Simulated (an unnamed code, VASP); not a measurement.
# Ti2W3 in VASP and in the unnamed code

```
Ti W
1.0
     0.00000    2.26672   11.38011
     1.59571    0.00000   11.38011
     1.59571    2.26672    0.00000
Ti W
2 3
Direct
  0.19483 0.19483 0.80517
  0.80517 0.80517 0.19483
  0.00000 0.00000 0.00000
  0.59792 0.59792 0.40208
  0.40208 0.40208 0.59792
```

Alike in both runs: functional PBE; k mesh 6 × 6 × 6; occupations gaussian, width 0.1 eV; no spin polarisation.

The unnamed code relaxed the structure, and its values are those at the end. VASP's run is a single point on that final structure, the one shown.

|  | VASP | unnamed code |
| --- | --- | --- |
| version | VASP 6.6.1 | unnamed code |
| potentials or method | VASP PAW PBE potentials, release 64 (Ti_sv, W_sv) | scalar-relativistic, plane waves, PAW |
| plane-wave cutoff (eV) | 520 | 420 |
| valence electrons in the cell | 66 | 66 |

```tsv
	VASP	unnamed code	unnamed code less VASP
gap on the k mesh at the Fermi level (eV)	none	none	-
pressure (GPa)	0.3	0.1	-0.16
rms of the force components (eV/Å)	0.008	0.004	-0.0038
```

A gap of «none» marks a metal or a gap that the smearing closes.

The k mesh is coarse, so the values compare programs but aren't converged. Spin-orbit coupling is off throughout.

Cost of the runs:

- unnamed code: 28 s of wall time on 4 threads of an Intel Xeon at 2.7 GHz, started by `dft run input.yaml --threads 4 --pin off --max-ram 8192MiB --backend cpu --events-out ev --progress --plain --runs-dir out`.

Each run was timed once on a host shared with other jobs, which can slow it. The unnamed code's time covers its whole relaxation, of 6 steps. The unnamed code was a development build.
